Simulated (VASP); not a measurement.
# SiB6 (I4mm) in VASP: single point with PBE

Aim: the single point of SiB6 with PBE.

All numbers are computed with VASP 6.6.1; they aren't measurements. Logs are shortened: lines on timing, memory, paths and dates and some standing lists are left out, and cuts for length are marked.

## Step 1: The cell of the first run

It takes space group I4mm (No. 107, tetragonal). The conventional cell has a = 3.982 Å, b = 3.982 Å, c = 8.394 Å, α = 90.00°, β = 90.00°, γ = 90.00°. Si (site symmetry 4mm) has 8 B at 2.15 to 2.64 Å within 2.8 Å. B (site symmetry m) has 6 B at 1.67 to 2.08 Å and 1 Si at 2.15 Å within 2.2 Å. Within 2.2 Å of B (site symmetry 2mm) lie 4 B at 1.67 Å.

The cell was generated, and may not be a known phase.

## Step 2: Single point, PBE

INCAR reads:

```
PREC = Accurate
ENCUT = 500
EDIFF = 1E-6
ISMEAR = 0
SIGMA = 0.2
LREAL = F
LASPH = T
NELM = 120
ALGO = Normal
ISIF = 2
LWAVE = F
LCHARG = F
GGA = PE
NBANDS = 20
GGA_COMPAT = F
```

KPOINTS reads:

```
regular mesh
0
Gamma
  5 5 5
```

POSCAR reads:

```
SiB6
1.0
   -1.9910116953      1.9910116953      4.1972221354
    1.9910116953     -1.9910116953      4.1972221354
    1.9910116953      1.9910116953     -4.1972221354
Si B
1 6
Direct
    1.0099707431      1.0099707431      0.0000000000
    0.9349567162      0.9349567162      0.4771628923
    0.4577938240      0.4577938240      0.5228371077
    0.9349567162      0.4577938240      0.0000000000
    0.4577938240      0.9349567162      0.0000000000
    0.8035575933      0.3035575933      0.5000000000
    0.3035575933      0.8035575933      0.5000000000
```

Potentials or basis: VASP PAW PBE potentials, release 64 (Si, B).

The run is started by

```sh
cat potpaw_PBE.64/Si/POTCAR potpaw_PBE.64/B/POTCAR > POTCAR
mpirun -np 1 vasp_std > vasp.out
```

OUTCAR:

```text
PREC = Accurate
   ENCUT = 500
   EDIFF = 1E-6
   ISMEAR = 0
   LREAL = F
   LASPH = T
   NELM = 120
   ISIF = 2
   GGA = PE

 ion  position               nearest neighbor table
   1  0.010  0.010  0.000-   2 2.15   5 2.15   4 2.15   3 2.15   7 2.64   6 2.64   6 2.64   7 2.64

   2  0.935  0.935  0.477-   6 1.67   7 1.67   4 1.90   5 1.90   5 2.08   4 2.08   1 2.15
   3  0.458  0.458  0.523-   6 1.67   7 1.67   4 1.90   5 1.90   5 2.08   4 2.08   1 2.15
   4  0.935  0.458  0.000-   7 1.67   6 1.67   2 1.90   3 1.90   3 2.08   2 2.08   1 2.15
   5  0.458  0.935  0.000-   6 1.67   7 1.67   2 1.90   3 1.90   3 2.08   2 2.08   1 2.15
   6  0.804  0.304  0.500-   3 1.67   4 1.67   5 1.67   2 1.67   1 2.64   1 2.64
   7  0.304  0.804  0.500-   3 1.67   5 1.67   4 1.67   2 1.67   1 2.64   1 2.64

  LATTYP: Found a body centered tetragonal cell.
 ALAT       =     3.9820233906
 C/A-ratio  =     2.1080851234

  Lattice vectors:

 A1 = (  -1.9910116953,   1.9910116953,   4.1972221354)
 A2 = (   1.9910116953,  -1.9910116953,   4.1972221354)
 A3 = (   1.9910116953,   1.9910116953,  -4.1972221354)

Analysis of symmetry for initial positions (statically):
=====================================================================
 Subroutine PRICEL returns:
 Original cell was already a primitive cell.

 Routine SETGRP: Setting up the symmetry group for a
 body centered tetragonal supercell.

 Subroutine GETGRP returns: Found  8 space group operations
 (whereof  8 operations were pure point group operations)
 out of a pool of 16 trial point group operations.

The static configuration has the point symmetry C_4v.

Analysis of symmetry for dynamics (positions and initial velocities):
=====================================================================
 Subroutine PRICEL returns:
 Original cell was already a primitive cell.

 Routine SETGRP: Setting up the symmetry group for a
 body centered tetragonal supercell.

 Subroutine GETGRP returns: Found  8 space group operations
 (whereof  8 operations were pure point group operations)
 out of a pool of 16 trial point group operations.

The dynamic configuration has the point symmetry C_4v.

 Subroutine INISYM returns: Found  8 space group operations
 (whereof  8 operations are pure point group operations),
 and found     1 'primitive' translations

----------------------------------------------------------------------------------------

                                     Primitive cell

  volume of cell :      66.5533

[... 97 lines left out ...]
   ISIF   =      2    stress and relaxation
   ISYM   =      2    0-nonsym 1-usesym 2-fastsym
   POTIM  = 0.5000    time-step for ionic-motion
   TEBEG  =    0.0;   TEEND  =   0.0 temperature during run
   PSTRESS=    0.0 pullay stress
   NELECT =      22.0000    total number of electrons
   NUPDOWN=      -1.0000    fix difference up-down
   EMIN   =  10.00;   EMAX   =-10.00  energy-range for DOS
   EFERMI =   0.00;   METHOD = LEGACY
   ISMEAR =     0;   SIGMA  =   0.20  broadening in eV -4-tet -1-fermi 0-gaus
   EFERMI_NEDOS =   21; number of points for ismear=-14 and -15
   IALGO  =     38    algorithm
   IMIX   =      4    mixing-type and parameters
     AMIX     =   0.40;   BMIX     =  1.00
     AMIX_MAG =   1.60;   BMIX_MAG =  1.00
  volume/ion in A,a.u.               =       9.51        64.16
  Fermi-wavevector in a.u.,A,eV,Ry     =   1.131946  2.139069 17.433181  1.281303
  Thomas-Fermi vector in A             =   2.268646
   LORBIT       =      0    0 simple, 1 ext, 2 COOP (PROOUT), +10 PAW based schemes
   GGA     = PE    functional components
   LHFCALC =     F    Hartree Fock is set to
   AEXX    =    0.0000 exact exchange contribution
   IVDW    =     0    specifies the selected vdW correction
   LEPSILON=     F    determine dielectric tensor
   LRPA    =     F    only Hartree local field effects (RPA)
 non-spin polarized calculation
 Gauss-broadening in eV      SIGMA  =   0.20
  energy-cutoff  :      500.00
  volume of cell :       66.55
 maximum number of plane-waves:      1708
 NGX is ok and might be reduce to    40

 number of electron      22.0000000 magnetization

 Free energy of the ion-electron system (eV)
  ---------------------------------------------------
  ext. energy  EPLUGINS =         0.00000000
  ---------------------------------------------------
  free energy    TOTEN  =       -40.42275795 eV

  energy without entropy =      -40.40887539  energy(sigma->0) =      -40.41581667

 E-fermi :   5.5117     XC(G=0): -10.7644

 val. band max:        5.4095743348   @ k =  -0.4000  -0.4000   0.2000
 cond. band min:       5.7609683671   @ k =  -0.4000  -0.4000   0.2000
 fundamental gap:      0.3513940323
 Fermi energy:         5.5116716576

 k-point     1 :       0.0000    0.0000    0.0000
  band No.  band energies     occupation
      1      -9.4842      2.00000
      2      -4.0811      2.00000
      3      -2.4427      2.00000
      4      -1.1923      2.00000
      5      -1.1923      2.00000
      6      -0.2700      2.00000
[... 403 lines left out ...]
     19      12.0042      0.00000
     20      12.8036      0.00000

------------------------ aborting loop because EDIFF is reached ----------------------------------------

  FORCE on cell =-STRESS in cart. coord.  units (eV):
  Direction    XX          YY          ZZ          XY          YZ          ZX
  --------------------------------------------------------------------------------------
  -------------------------------------------------------------------------------------
  Total        0.1965282      0.1965282      0.1742956      0.0000000      0.0000000      0.0000000
  in kB        4.7311418      4.7311418      4.1959225      0.0000000      0.0000000      0.0000000
  external PRESSURE =       4.5527354 kB  Pullay stress =       0.0000000 kB

 VOLUME and BASIS-vectors are now :
 -----------------------------------------------------------------------------
  energy-cutoff  :      500.00
  volume of cell :       66.55
      direct lattice vectors                 reciprocal lattice vectors
    -1.991011695  1.991011695  4.197222135     0.000000000  0.251128610  0.119126409
     1.991011695 -1.991011695  4.197222135     0.251128610  0.000000000  0.119126409
     1.991011695  1.991011695 -4.197222135     0.251128610  0.251128610  0.000000000

 POSITION                                       TOTAL-FORCE (eV/Angst)
 -----------------------------------------------------------------------------------
      0.00000      0.00000      0.08370        -0.000000      0.000000     -0.000922
      0.95004      0.95004      5.84568        -0.017258     -0.017258     -0.000735
      1.04097      1.04097      1.64846         0.017258      0.017258     -0.000735
     -0.95004      0.95004      5.84568         0.017258     -0.017258     -0.000735
      0.95004     -0.95004      5.84568        -0.017258      0.017258     -0.000735
      0.00000      1.99101      2.54820         0.000000      0.000000      0.001932
      1.99101      0.00000      2.54820        -0.000000      0.000000      0.001932
 -----------------------------------------------------------------------------------
    total drift:                               -0.000000     -0.000000     -0.000132

  FREE ENERGIE OF THE ION-ELECTRON SYSTEM (eV)
  ---------------------------------------------------
  free  energy   TOTEN  =       -40.4227579470 eV

  energy  without entropy=      -40.4088753862  energy(sigma->0) =      -40.41581667
```

Run time: 35 s. Hardware: 1 thread of Intel Xeon (Emerald Rapids), shared host; peak memory 0.23 GiB.

Results:

| Property | Result |
| --- | --- |
| Free energy | -40.4228 eV |
| Pressure | 0.5 GPa |
| Largest force | 0.024 eV/Å |
| Band gap on the k mesh | zero (bands 11 and 12 overlap by 0.47 eV) |

Forces in eV/Å, atoms in the order of the input:
```
Si   0.000  0.000 -0.001
B   -0.017 -0.017 -0.001
B    0.017  0.017 -0.001
B    0.017 -0.017 -0.001
B   -0.017  0.017 -0.001
B    0.000  0.000  0.002
B    0.000  0.000  0.002
```

The gap in the log of VASP goes by the Fermi energy; the results here count the filled bands.